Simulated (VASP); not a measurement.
# Cl (Fd-3m) in VASP: a series of runs

Runs on Cl. Level: PBE. Tasks: single point.

All numbers are computed with VASP 6.6.1; they aren't measurements. Logs are shortened: lines on timing, memory, paths and dates and some standing lists are left out, and cuts for length are marked.

## Step 1: The cell of the first run

Symmetry: Fd-3m, No. 227, cubic system. The conventional cell has a = 6.464 Å, b = 6.464 Å, c = 6.464 Å, α = 90.00°, β = 90.00°, γ = 90.00°. Cl (site symmetry -43m) has 4 Cl at 2.80 Å within 3.7 Å.

## Step 2: Single point, PBE

INCAR reads:

```
SYSTEM = Cl
ALGO = Normal
EDIFF = 1E-6
ENCUT = 500
GGA = PE
GGA_COMPAT = .FALSE.
ISIF = 2
ISMEAR = -1
LASPH = .TRUE.
LCHARG = .FALSE.
LREAL = .FALSE.
LWAVE = .FALSE.
NBANDS = 38
NELM = 120
PREC = Accurate
SIGMA = 0.1
```

KPOINTS reads:

```
k-points
0
G
  2 2 2
  0 0 0
```

POSCAR reads:

```
Cl
1.0
    6.4638581400      0.0000000000      0.0000000000
    0.0000000000      6.4638581400      0.0000000000
    0.0000000000      0.0000000000      6.4638581400
Cl
8
Direct
    0.5000000000      0.5000000000      0.0000000000
    0.0000000000      0.0000000000      0.0000000000
    0.5000000000      0.0000000000      0.5000000000
    0.0000000000      0.5000000000      0.5000000000
    0.7500000000      0.2500000000      0.2500000000
    0.2500000000      0.7500000000      0.2500000000
    0.7500000000      0.7500000000      0.7500000000
    0.2500000000      0.2500000000      0.7500000000
```

Potentials or basis: VASP PAW PBE potentials, release 64 (Cl).

Command:

```sh
$ cat potpaw_PBE.64/Cl/POTCAR > POTCAR
$ mpirun -np 1 vasp_std > vasp.out
```

OUTCAR:

```text
SYSTEM = Cl
   EDIFF = 1E-6
   ENCUT = 500
   GGA = PE
   ISIF = 2
   ISMEAR = -1
   LASPH = .TRUE.
   LREAL = .FALSE.
   NELM = 120
   PREC = Accurate

 ion  position               nearest neighbor table
   1  0.500  0.500  0.000-
   2  0.000  0.000  0.000-
   3  0.500  0.000  0.500-
   4  0.000  0.500  0.500-
   5  0.750  0.250  0.250-
   6  0.250  0.750  0.250-
   7  0.750  0.750  0.750-
   8  0.250  0.250  0.750-

  LATTYP: Found a simple cubic cell.
 ALAT       =     6.4638581400

  Lattice vectors:

 A1 = (   6.4638581400,   0.0000000000,   0.0000000000)
 A2 = (   0.0000000000,   6.4638581400,   0.0000000000)
 A3 = (   0.0000000000,   0.0000000000,   6.4638581400)

Analysis of symmetry for initial positions (statically):
=====================================================================
 Subroutine PRICEL returns following result:

  LATTYP: Found a face centered cubic cell.
 ALAT       =     6.4638581400

  Lattice vectors:

 A1 = (   3.2319290700,  -3.2319290700,   0.0000000000)
 A2 = (   3.2319290700,   0.0000000000,   3.2319290700)
 A3 = (   0.0000000000,  -3.2319290700,   3.2319290700)

   4 primitive cells build up your supercell.

 Routine SETGRP: Setting up the symmetry group for a
 simple cubic supercell.

 Subroutine GETGRP returns: Found 48 space group operations
 (whereof 24 operations were pure point group operations)
 out of a pool of 48 trial point group operations.

The static configuration has the point symmetry T_d .
 The point group associated with its full space group is O_h .

Analysis of symmetry for dynamics (positions and initial velocities):
=====================================================================
 Subroutine PRICEL returns following result:

  LATTYP: Found a face centered cubic cell.
 ALAT       =     6.4638581400

  Lattice vectors:

 A1 = (   3.2319290700,  -3.2319290700,   0.0000000000)
 A2 = (   3.2319290700,   0.0000000000,   3.2319290700)
 A3 = (   0.0000000000,  -3.2319290700,   3.2319290700)

[... 83 lines left out ...]
   ISPIN  =      1    spin polarized calculation?
   LNONCOLLINEAR =      F non collinear calculations
   LSORBIT =      F    spin-orbit coupling
   LASPH  =      T    aspherical Exc in radial PAW
   ENCUT  =  500.0 eV  36.75 Ry    6.06 a.u.  11.79 11.79 11.79*2*pi/ulx,y,z
   NELM   =    120;   NELMIN=  2; NELMDL= -5     # of ELM steps
   EDIFF  = 0.1E-05   stopping-criterion for ELM
   LREAL  =      F    real-space projection
   EDIFFG = 0.1E-04   stopping-criterion for IOM
   NSW    =      0    number of steps for IOM
   IBRION =     -1    ionic relax: 0-MD 1-quasi-New 2-CG
   NFREE  =      0    steps in history (QN), initial steepest desc. (CG)
   ISIF   =      2    stress and relaxation
   ISYM   =      2    0-nonsym 1-usesym 2-fastsym
   POTIM  = 0.5000    time-step for ionic-motion
   TEBEG  =    0.0;   TEEND  =   0.0 temperature during run
   PSTRESS=    0.0 pullay stress
   NELECT =      56.0000    total number of electrons
   NUPDOWN=      -1.0000    fix difference up-down
   EMIN   =  10.00;   EMAX   =-10.00  energy-range for DOS
   EFERMI =   0.00;   METHOD = LEGACY
   ISMEAR =    -1;   SIGMA  =   0.10  broadening in eV -4-tet -1-fermi 0-gaus
   EFERMI_NEDOS =   21; number of points for ismear=-14 and -15
   IALGO  =     38    algorithm
   IMIX   =      4    mixing-type and parameters
     AMIX     =   0.40;   BMIX     =  1.00
     AMIX_MAG =   1.60;   BMIX_MAG =  1.00
  volume/ion in A,a.u.               =      33.76       227.81
  Fermi-wavevector in a.u.,A,eV,Ry     =   0.968975  1.831096 12.774668  0.938912
  Thomas-Fermi vector in A             =   2.098989
   LORBIT       =      0    0 simple, 1 ext, 2 COOP (PROOUT), +10 PAW based schemes
   GGA     = PE    functional components
   LHFCALC =     F    Hartree Fock is set to
   AEXX    =    0.0000 exact exchange contribution
   IVDW    =     0    specifies the selected vdW correction
   LEPSILON=     F    determine dielectric tensor
   LRPA    =     F    only Hartree local field effects (RPA)
 non-spin polarized calculation
  energy-cutoff  :      500.00
  volume of cell :      270.07
 maximum number of plane-waves:      6872
 NGX is ok and might be reduce to    48

 number of electron      56.0000011 magnetization

 Free energy of the ion-electron system (eV)
  ---------------------------------------------------
  ext. energy  EPLUGINS =         0.00000000
  ---------------------------------------------------
  free energy    TOTEN  =        -8.20644602 eV

  energy without entropy =       -7.61697697  energy(sigma->0) =       -7.91171149

 E-fermi :  -1.3635     XC(G=0):  -7.0568

 val. band max:       -1.4626888179   @ k =   0.5000   0.5000   0.5000
 cond. band min:      -1.2261465563   @ k =   0.5000   0.5000   0.0000
 fundamental gap:      0.2365422616
 Fermi energy:        -1.3635169873

 k-point     1 :       0.0000    0.0000    0.0000
  band No.  band energies     occupation
      1     -16.3768      2.00000
      2     -15.2938      2.00000
      3     -15.2938      2.00000
      4     -15.2938      2.00000
      5     -15.2938      2.00000
      6     -15.2938      2.00000
[... 153 lines left out ...]
     37       8.0801      0.00000
     38       8.0801      0.00000

------------------------ aborting loop because EDIFF is reached ----------------------------------------

  FORCE on cell =-STRESS in cart. coord.  units (eV):
  Direction    XX          YY          ZZ          XY          YZ          ZX
  --------------------------------------------------------------------------------------
  -------------------------------------------------------------------------------------
  Total        0.2044135      0.2044135      0.2044135     -0.0000000     -0.0000000      0.0000000
  in kB        1.2126756      1.2126756      1.2126756     -0.0000000     -0.0000000      0.0000000
  external PRESSURE =       1.2126756 kB  Pullay stress =       0.0000000 kB

 VOLUME and BASIS-vectors are now :
 -----------------------------------------------------------------------------
  energy-cutoff  :      500.00
  volume of cell :      270.07
      direct lattice vectors                 reciprocal lattice vectors
     6.463858140  0.000000000  0.000000000     0.154706366  0.000000000  0.000000000
     0.000000000  6.463858140  0.000000000     0.000000000  0.154706366  0.000000000
     0.000000000  0.000000000  6.463858140     0.000000000  0.000000000  0.154706366

 POSITION                                       TOTAL-FORCE (eV/Angst)
 -----------------------------------------------------------------------------------
      3.23193      3.23193      0.00000         0.000000      0.000000      0.000000
      0.00000      0.00000      0.00000         0.000000     -0.000000      0.000000
      3.23193      0.00000      3.23193         0.000000     -0.000000     -0.000000
      0.00000      3.23193      3.23193         0.000000      0.000000     -0.000000
      4.84789      1.61596      1.61596        -0.000000     -0.000000     -0.000000
      1.61596      4.84789      1.61596        -0.000000      0.000000     -0.000000
      4.84789      4.84789      4.84789        -0.000000      0.000000      0.000000
      1.61596      1.61596      4.84789        -0.000000     -0.000000      0.000000
 -----------------------------------------------------------------------------------
    total drift:                               -0.000000      0.000000     -0.000000

  FREE ENERGIE OF THE ION-ELECTRON SYSTEM (eV)
  ---------------------------------------------------
  free  energy   TOTEN  =        -8.2064460188 eV

  energy  without entropy=       -7.6169769707  energy(sigma->0) =       -7.91171149
```

Wall time 34 s (1 thread of Intel Xeon 8481C, shared host); peak memory 0.31 GiB.

Results:

```yaml
Free_energy: -8.2064 eV
Pressure: 0.1 GPa
Band_gap_on_the_k_mesh: zero (bands 28 and 29 overlap by 0.48 eV)
```

Caveat: the k points lie up to 0.49 Å⁻¹ apart.

## Step 3: Single point, PBE

INCAR reads:

```
PREC = Accurate
ENCUT = 500
EDIFF = 1E-6
ISMEAR = -1
SIGMA = 0.1
LREAL = False
LASPH = True
NELM = 120
ALGO = Normal
ISIF = 2
LWAVE = False
LCHARG = False
GGA = PE
NBANDS = 38
GGA_COMPAT = False
```

KPOINTS reads:

```
regular mesh
0
Gamma
  2 2 2
```

POSCAR is that of step 2.

Potentials or basis: VASP PAW PBE potentials, release 64 (Cl).

Command:

```sh
$ cat potpaw_PBE.64/Cl/POTCAR > POTCAR
$ mpirun -np 1 vasp_std > vasp.out
```

Run time: 28 s. Hardware: 1 thread of Intel Xeon (Emerald Rapids), shared host; peak memory 0.31 GiB.

The run converged. Its results:

| Quantity | Value |
| --- | --- |
| Free energy | -8.2064 eV |
| Pressure | 0.1 GPa |
| Band gap on the k mesh | zero (bands 28 and 29 overlap by 0.48 eV) |

Levels at points of the mesh, in eV from the Fermi level:
```tsv
k point	band 24	band 25	band 26	band 27	band 28	band 29	band 30	band 31	band 32	band 33
(0.00, 0.00, 0.00)	-0.78	-0.78	-0.78	0.38	0.38	0.38	0.38	0.38	0.38	6.49
(0.50, 0.00, 0.00)	-1.18	-0.14	-0.14	-0.14	-0.14	0.28	0.28	0.28	0.28	7.87
(0.50, 0.50, 0.00)	-0.73	-0.23	-0.23	-0.23	-0.23	0.14	0.14	0.14	0.14	8.22
(0.50, 0.50, 0.50)	-0.25	-0.25	-0.25	-0.25	-0.25	-0.10	-0.10	-0.10	-0.10	8.81
```

Caveat: the k points lie up to 0.49 Å⁻¹ apart.

The gap in the log of VASP goes by the Fermi energy; the results here count the filled bands.